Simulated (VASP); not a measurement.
Wanted: the native input for a VASP 6.6.1 run.

```
Task                   : single point
Functional             : r2SCAN
Potentials or basis    : VASP PAW PBE potentials, release 64 (C)
Cutoff                 : 660 eV
k mesh                 : 8 × 8 × 3
Occupations            : fermi-dirac, width 0.1 eV
Spin                   : no spin polarisation
Dipole correction      : no
Further INCAR settings : ALGO = Normal; EDIFF = 1e-06; NBANDS = 16
```

The system is C.

```
C
1.0
     2.45591    0.00000    0.00000
    -1.22796    2.12688    0.00000
     0.00000    0.00000    7.01063
C
4
Direct
  0.00000 0.00000 0.25000
  0.00000 0.00000 0.75000
  0.33333 0.66667 0.25000
  0.66667 0.33333 0.75000
```

The input as run:

POSCAR

```
C
1.0
    2.4559134469      0.0000000000      0.0000000000
   -1.2279567235      2.1268834345      0.0000000000
    0.0000000000      0.0000000000      7.0106290883
C
4
Direct
    1.0000000000      1.0000000000      0.2500000000
    0.0000000000      0.0000000000      0.7500000000
    0.3333333333      0.6666666667      0.2500000000
    0.6666666667      0.3333333333      0.7500000000
```

INCAR.step1

```
SYSTEM = C
PREC = Accurate ; ENCUT = 660
ISMEAR = -1 ; SIGMA = 0.1
LREAL = .FALSE. ; LASPH = .TRUE.
NELM = 120 ; NBANDS = 16
GGA = PE ; ALGO = Normal
EDIFF = 1E-5 ; LWAVE = .TRUE.
LCHARG = .FALSE. ; GGA_COMPAT = .FALSE.
```

INCAR.step2

```
SYSTEM = C
PREC = Accurate ; ENCUT = 660
EDIFF = 1E-6 ; ISMEAR = -1
SIGMA = 0.1 ; LREAL = .FALSE.
LASPH = .TRUE. ; NELM = 120
ALGO = Normal ; ISIF = 2
LWAVE = .FALSE. ; LCHARG = .FALSE.
METAGGA = R2SCAN ; LMIXTAU = .TRUE.
NBANDS = 16 ; ISTART = 1
GGA_COMPAT = .FALSE.
```

KPOINTS

```
regular mesh
0
G
  8 8 3
  0 0 0
```

Potentials or basis: VASP PAW PBE potentials, release 64 (C).

Command:

```sh
$ cat potpaw_PBE.64/C/POTCAR > POTCAR
$ cp INCAR.step1 INCAR
$ mpirun -np 1 vasp_std > vasp.out
$ cp INCAR.step2 INCAR
$ mpirun -np 1 vasp_std > vasp.out
```

It gave:

- Pressure: 0.0 GPa

Caveat: the PAW data sets were made with another functional, which shifts forces and pressure a little.

It took 42 s on 1 thread of Intel Xeon 8481C (shared host), peak memory 0.18 GiB.
